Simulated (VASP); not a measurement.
# Fe2Ge (P6/mmm) in VASP: further runs

The runs below take Fe2Ge through single point, with PBEsol.

Program: VASP 6.6.1. These are calculated values, not measurements. Logs are shortened: lines on timing, memory, paths and dates and some standing lists are left out, and cuts for length are marked.

## 1. The cell of the first run

Symmetry: P6/mmm, No. 191, hexagonal system. Conventional cell: a = 4.164 Å, b = 4.164 Å, c = 2.626 Å, α = 90.00°, β = 90.00°, γ = 120.00°. Fe (site symmetry -6m2) has 5 Fe at 2.40 to 2.63 Å and 6 Ge at 2.74 Å within 3.2 Å. Within 3.5 Å of Ge (site symmetry 6/mmm) lie 2 Ge at 2.63 Å and 12 Fe at 2.74 Å.

## 2. Single point, PBEsol, collinear spin, ferromagnetic start

INCAR reads:

```
PREC     = Accurate       # precision mode
ENCUT    = 600            # plane-wave cutoff, eV
EDIFF    = 1E-6           # SCF threshold, eV
ISMEAR   = -1             # smearing method
SIGMA    = 0.1            # smearing width, eV
LREAL    = F              # projectors in reciprocal space
LASPH    = T              # aspherical terms in the spheres
NELM     = 200            # most SCF steps
ALGO     = Normal         # electronic algorithm
ISIF     = 2              # what is computed and relaxed
LWAVE    = F              # write WAVECAR
LCHARG   = T              # write CHGCAR
ISPIN    = 2              # spin polarisation
MAGMOM   = 2.8 2.8 0      # initial moments
LORBIT   = 11             # projections on sites
LMAXMIX  = 4              # l up to which the mixer works
GGA      = PS             # functional
LELF     = T              # ELF
LVHAR    = T            
NBANDS   = 26             # bands
GGA_COMPAT= F
```

KPOINTS reads:

```
Automatic mesh
0
Gamma
  9 9 13
```

POSCAR reads:

```
Fe2Ge
1.0
    4.1636340000      0.0000000000      0.0000000000
   -2.0818170000      3.6058130000      0.0000000000
    0.0000000000      0.0000000000      2.6264660000
Fe Ge
2 1
Direct
    0.6666666667      0.3333333333      0.5000000000
    0.3333333333      0.6666666667      0.5000000000
    0.0000000000      0.0000000000      0.0000000000
```

Potentials or basis: VASP PAW PBE potentials, release 64 (Fe, Ge_d).

On the command line:

```bash
$ cat potpaw_PBE.64/Fe/POTCAR potpaw_PBE.64/Ge_d/POTCAR > POTCAR
$ mpirun -np 1 vasp_std > vasp.out
```

OUTCAR:

```text
PREC = Accurate
   ENCUT = 600
   EDIFF = 1E-6
   ISMEAR = -1
   LREAL = F
   LASPH = T
   NELM = 200
   ISIF = 2
   ISPIN = 2
   LORBIT = 11
   GGA = PS

 ion  position               nearest neighbor table
   1  0.667  0.333  0.500-   2 2.40   2 2.40   2 2.40   3 2.74   3 2.74   3 2.74   3 2.74   3 2.74
                             3 2.74
   2  0.333  0.667  0.500-   1 2.40   1 2.40   1 2.40   3 2.74   3 2.74   3 2.74   3 2.74   3 2.74
                             3 2.74
   3  0.000  0.000  0.000-   1 2.74   2 2.74   1 2.74   2 2.74   1 2.74   1 2.74   2 2.74   2 2.74
                             1 2.74   1 2.74   2 2.74   2 2.74

  LATTYP: Found a hexagonal cell.
 ALAT       =     4.1636340000
 C/A-ratio  =     0.6308109695

  Lattice vectors:

 A1 = (   4.1636340000,   0.0000000000,   0.0000000000)
 A2 = (  -2.0818170000,   3.6058130000,   0.0000000000)
 A3 = (   0.0000000000,   0.0000000000,   2.6264660000)

Analysis of symmetry for initial positions (statically):
=====================================================================
 Subroutine PRICEL returns:
 Original cell was already a primitive cell.

 Routine SETGRP: Setting up the symmetry group for a
 hexagonal supercell.

 Subroutine GETGRP returns: Found 24 space group operations
 (whereof 24 operations were pure point group operations)
 out of a pool of 24 trial point group operations.

The static configuration has the point symmetry D_6h.

Analysis of symmetry for dynamics (positions and initial velocities):
=====================================================================
 Subroutine PRICEL returns:
 Original cell was already a primitive cell.

 Routine SETGRP: Setting up the symmetry group for a
 hexagonal supercell.

 Subroutine GETGRP returns: Found 24 space group operations
 (whereof 24 operations were pure point group operations)
 out of a pool of 24 trial point group operations.

The dynamic configuration has the point symmetry D_6h.

Analysis of structural, dynamic, and magnetic symmetry:
=====================================================================
 Subroutine PRICEL returns:
 Original cell was already a primitive cell.

 Routine SETGRP: Setting up the symmetry group for a
 hexagonal supercell.

 Subroutine GETGRP returns: Found 24 space group operations
 (whereof 24 operations were pure point group operations)
 out of a pool of 24 trial point group operations.

The overall configuration has the point symmetry D_6h.

 Subroutine INISYM returns: Found 24 space group operations
 (whereof 24 operations are pure point group operations),
 and found     1 'primitive' translations

----------------------------------------------------------------------------------------

                                     Primitive cell

  volume of cell :      39.4319

  direct lattice vectors                    reciprocal lattice vectors
     4.163634000  0.000000000  0.000000000     0.240174809  0.138664983  0.000000000
    -2.081817000  3.605813000  0.000000000     0.000000000  0.277329967  0.000000000
     0.000000000  0.000000000  2.626466000     0.000000000  0.000000000  0.380739747

  length of vectors
     4.163634000  4.163634159  2.626466000     0.277329978  0.277329967  0.380739747

  position of ions in fractional coordinates (direct lattice)
     0.666666667  0.333333333  0.500000000
     0.333333333  0.666666667  0.500000000
     0.000000000  0.000000000  0.000000000

  ion indices of the primitive-cell ions
   primitive index   ion index
                 1           1
                 2           2
                 3           3

----------------------------------------------------------------------------------------

 KPOINTS: Automatic mesh

Automatic generation of k-mesh.
 Grid dimensions read from file:
 generate k-points for:    9    9   13

 Generating k-lattice:

  Cartesian coordinates                     Fractional coordinates (reciprocal lattice)
     0.026686090  0.015407220  0.000000000     0.111111111  0.000000000  0.000000000
     0.000000000  0.030814441  0.000000000     0.000000000  0.111111111  0.000000000
     0.000000000  0.000000000  0.029287673     0.000000000  0.000000000  0.076923077

  Length of vectors
     0.030814442  0.030814441  0.029287673

  Shift w.r.t. Gamma in fractional coordinates (k-lattice)
     0.000000000  0.000000000  0.000000000

 Subroutine IBZKPT returns following result:
 ===========================================

 Found     84 irreducible k-points:

 Following reciprocal coordinates:
            Coordinates               Weight
  0.000000  0.000000  0.000000      1.000000
  0.111111 -0.000000  0.000000      6.000000
  0.222222 -0.000000  0.000000      6.000000
  0.333333  0.000000  0.000000      6.000000
  0.444444 -0.000000  0.000000      6.000000
  0.111111  0.111111  0.000000      6.000000
[... 16 lines left out ...]
  0.333333  0.222222  0.076923     24.000000
  0.333333  0.333333  0.076923      4.000000
 [... further k-points ...]
   k-points           NKPTS =     84   k-points in BZ     NKDIM =     84   number of bands    NBANDS=     26
   number of dos      NEDOS =    301   number of ions     NIONS =      3
   total plane-waves  NPLWV =  31104
   dimension x,y,z NGX =    36 NGY =   36 NGZ =   24
   dimension x,y,z NGXF=    72 NGYF=   72 NGZF=   48
   ions per type =               2   1
   NGX,Y,Z   is equivalent  to a cutoff of  14.37, 14.37, 15.19 a.u.
   NGXF,Y,Z  is equivalent  to a cutoff of  28.75, 28.75, 30.38 a.u.
 SYSTEM =  unknown system
   PREC   = accura    normal or accurate (medium, high low for compatibility)
   ISTART =      0    job   : 0-new  1-cont  2-samecut
   ICHARG =      2    charge: 1-file 2-atom 10-const
   ISPIN  =      2    spin polarized calculation?
   LNONCOLLINEAR =      F non collinear calculations
   LSORBIT =      F    spin-orbit coupling
   LASPH  =      T    aspherical Exc in radial PAW
   ENCUT  =  600.0 eV  44.10 Ry    6.64 a.u.   8.32  8.32  5.25*2*pi/ulx,y,z
   NELM   =    200;   NELMIN=  2; NELMDL= -5     # of ELM steps
   EDIFF  = 0.1E-05   stopping-criterion for ELM
   LREAL  =      F    real-space projection
   EDIFFG = 0.1E-04   stopping-criterion for IOM
   NSW    =      0    number of steps for IOM
   IBRION =     -1    ionic relax: 0-MD 1-quasi-New 2-CG
   NFREE  =      0    steps in history (QN), initial steepest desc. (CG)
   ISIF   =      2    stress and relaxation
   ISYM   =      2    0-nonsym 1-usesym 2-fastsym
   POTIM  = 0.5000    time-step for ionic-motion
   TEBEG  =    0.0;   TEEND  =   0.0 temperature during run
   PSTRESS=    0.0 pullay stress
   NELECT =      30.0000    total number of electrons
   NUPDOWN=      -1.0000    fix difference up-down
   EMIN   =  10.00;   EMAX   =-10.00  energy-range for DOS
   EFERMI =   0.00;   METHOD = LEGACY
   ISMEAR =    -1;   SIGMA  =   0.10  broadening in eV -4-tet -1-fermi 0-gaus
   EFERMI_NEDOS =   21; number of points for ismear=-14 and -15
   IALGO  =     38    algorithm
   IMIX   =      4    mixing-type and parameters
     AMIX     =   0.40;   BMIX     =  1.00
     AMIX_MAG =   1.60;   BMIX_MAG =  1.00
  volume/ion in A,a.u.               =      13.14        88.70
  Fermi-wavevector in a.u.,A,eV,Ry     =   1.494512  2.824218 30.389512  2.233566
  Thomas-Fermi vector in A             =   2.606775
   LORBIT       =     11    0 simple, 1 ext, 2 COOP (PROOUT), +10 PAW based schemes
   GGA     = PS    functional components
   LHFCALC =     F    Hartree Fock is set to
   AEXX    =    0.0000 exact exchange contribution
   IVDW    =     0    specifies the selected vdW correction
   LEPSILON=     F    determine dielectric tensor
   LRPA    =     F    only Hartree local field effects (RPA)
 spin polarized calculation
  energy-cutoff  :      600.00
  volume of cell :       39.43
 maximum number of plane-waves:      1337
 NGX is ok and might be reduce to    36

 number of electron      30.0000003 magnetization       4.9349069

 Free energy of the ion-electron system (eV)
  ---------------------------------------------------
  ext. energy  EPLUGINS =         0.00000000
  ---------------------------------------------------
  free energy    TOTEN  =       -22.15912505 eV

  energy without entropy =      -22.06901707  energy(sigma->0) =      -22.11407106

 E-fermi :   7.1746     XC(G=0): -12.7510

 val. band max:        7.1737045747   @ k =   0.3333   0.0000   0.2308
 cond. band min:       7.1824526126   @ k =   0.3333   0.0000   0.3846
 fundamental gap:      0.0087480379
 Fermi energy:         7.1745737197

 spin component 1

 k-point     1 :       0.0000    0.0000    0.0000
  band No.  band energies     occupation
      1     -17.9160      1.00000
      2     -17.6961      1.00000
      3     -17.6961      1.00000
      4     -17.6935      1.00000
      5     -17.6935      1.00000
      6      -5.4796      1.00000
[... 18 lines left out ...]
     25      26.6166      0.00000
     26      27.7712      0.00000
[... 644 lines left out ...]
      4     -17.6944      1.00000
      5     -17.6944      1.00000
      6      -3.8823      1.00000
[... 18 lines left out ...]
     25      21.8242      0.00000
     26      21.8242      0.00000

 [... further k-points ...]

 spin component 2

 k-point     1 :       0.0000    0.0000    0.0000
  band No.  band energies     occupation
      1     -17.9083      1.00000
      2     -17.6897      1.00000
      3     -17.6897      1.00000
      4     -17.6825      1.00000
      5     -17.6825      1.00000
      6      -5.3477      1.00000
[... 18 lines left out ...]
     25      27.2577      0.00000
     26      27.9275      0.00000
[... 644 lines left out ...]
      4     -17.6879      1.00000
      5     -17.6879      1.00000
      6      -3.7937      1.00000
[... 18 lines left out ...]
     25      22.2721      0.00000
     26      22.2925      0.00000

 [... further k-points ...]

------------------------ aborting loop because EDIFF is reached ----------------------------------------

  FORCE on cell =-STRESS in cart. coord.  units (eV):
  Direction    XX          YY          ZZ          XY          YZ          ZX
  --------------------------------------------------------------------------------------
  -------------------------------------------------------------------------------------
  Total       -1.9832472     -1.9832474     -1.5468280      0.0000000      0.0000000      0.0000000
  in kB      -80.5823444    -80.5823526    -62.8499716      0.0000000      0.0000000      0.0000000
  external PRESSURE =     -74.6715562 kB  Pullay stress =       0.0000000 kB

 VOLUME and BASIS-vectors are now :
 -----------------------------------------------------------------------------
  energy-cutoff  :      600.00
  volume of cell :       39.43
      direct lattice vectors                 reciprocal lattice vectors
     4.163634000  0.000000000  0.000000000     0.240174809  0.138664983  0.000000000
    -2.081817000  3.605813000  0.000000000     0.000000000  0.277329967  0.000000000
     0.000000000  0.000000000  2.626466000     0.000000000  0.000000000  0.380739747

 POSITION                                       TOTAL-FORCE (eV/Angst)
 -----------------------------------------------------------------------------------
      2.08182      1.20194      1.31323         0.000000     -0.000000     -0.000000
     -0.00000      2.40388      1.31323        -0.000000      0.000000      0.000000
      0.00000      0.00000      0.00000        -0.000000      0.000000     -0.000000
 -----------------------------------------------------------------------------------
    total drift:                                0.000000      0.000000     -0.000000

  FREE ENERGIE OF THE ION-ELECTRON SYSTEM (eV)
  ---------------------------------------------------
  free  energy   TOTEN  =       -22.1591250509 eV

  energy  without entropy=      -22.0690170715  energy(sigma->0) =      -22.11407106

 total charge

# of ion       s       p       d       tot
------------------------------------------
    1        0.422   0.431   6.330   7.183
    2        0.422   0.431   6.330   7.183
    3        1.097   1.169  10.085  12.351
--------------------------------------------------
tot          1.940   2.032  22.745  26.717

 magnetization (x)

# of ion       s       p       d       tot
------------------------------------------
    1        0.002   0.011   2.409   2.422
    2        0.002   0.011   2.409   2.422
    3        0.040  -0.039   0.001   0.001
--------------------------------------------------
tot          0.044  -0.017   4.819   4.846
```

Run time: 4.5 min. Hardware: 1 thread of Oxide Virtual Turin-like, shared host; peak memory 0.27 GiB.

What came out:

| Item | Value |
| --- | --- |
| Free energy | -22.1591 eV |
| Pressure | -7.5 GPa |
| Net moment | 4.93 μB per cell |
| Site moments | Fe +2.42; Ge +0.00 μB |
| Valence electrons inside the program's atomic spheres | Fe 7.18; Ge 12.35 |

Caveat: the cell stands under tension; the PAW data sets were made with another functional, which shifts forces and pressure a little.

## 3. Single point, PBEsol, collinear spin, antiferromagnetic start

INCAR reads:

```
SYSTEM = Fe2Ge
PREC = Accurate
ENCUT = 600
EDIFF = 1E-6
ISMEAR = -1
SIGMA = 0.1
LREAL = .FALSE.
LASPH = .TRUE.
NELM = 200
ALGO = Normal
ISIF = 2
LWAVE = .FALSE.
LCHARG = .TRUE.
ISPIN = 2
MAGMOM = 2.8 -2.8 0
LORBIT = 11
LMAXMIX = 4
GGA = PS
LELF = .TRUE.
LVHAR = .TRUE.
NBANDS = 26
GGA_COMPAT = .FALSE.
```

KPOINTS reads:

```
Automatic mesh
0
G
  9 9 13
  0 0 0
```

POSCAR is that of step 2.

Potentials or basis: VASP PAW PBE potentials, release 64 (Fe, Ge_d).

On the command line:

```bash
$ cat potpaw_PBE.64/Fe/POTCAR potpaw_PBE.64/Ge_d/POTCAR > POTCAR
$ mpirun -np 1 vasp_std > vasp.out
```

It took 4.6 min on 1 thread of Oxide Virtual Turin-like, shared host; peak memory 0.27 GiB.

It converged, with:

```yaml
Free_energy: -21.8553 eV
Pressure: -14.9 GPa
Band_gap_on_the_k_mesh: zero (filled and empty bands overlap)
Net_moment: 0.00 μB per cell
Site_moments: Fe +1.74, -1.74; Ge +0.00 μB
Valence_electrons_inside_the_program's_atomic_spheres: Fe 7.18; Ge 12.34
```

Stress tensor (GPa, compression positive):
```
-16.34   0.00   0.00
  0.00 -16.34   0.00
  0.00   0.00 -11.93
```

Levels at points of the mesh, in eV from the Fermi level:
Spin up:
```csv
k point,band 13,band 14,band 15,band 16,band 17,band 18
"(0.00, 0.00, 0.00)",-1.57,-1.57,0.57,0.70,0.70,2.65
```
Spin down:
| k point | band 13 | band 14 | band 15 | band 16 | band 17 | band 18 |
| --- | --- | --- | --- | --- | --- | --- |
| (0.00, 0.00, 0.00) | -1.57 | -1.57 | 0.57 | 0.70 | 0.70 | 2.65 |

Caveat: the cell stands under tension; the antiferromagnetic order is the one typed at the start, and another may lie lower; the PAW data sets were made with another functional, which shifts forces and pressure a little.
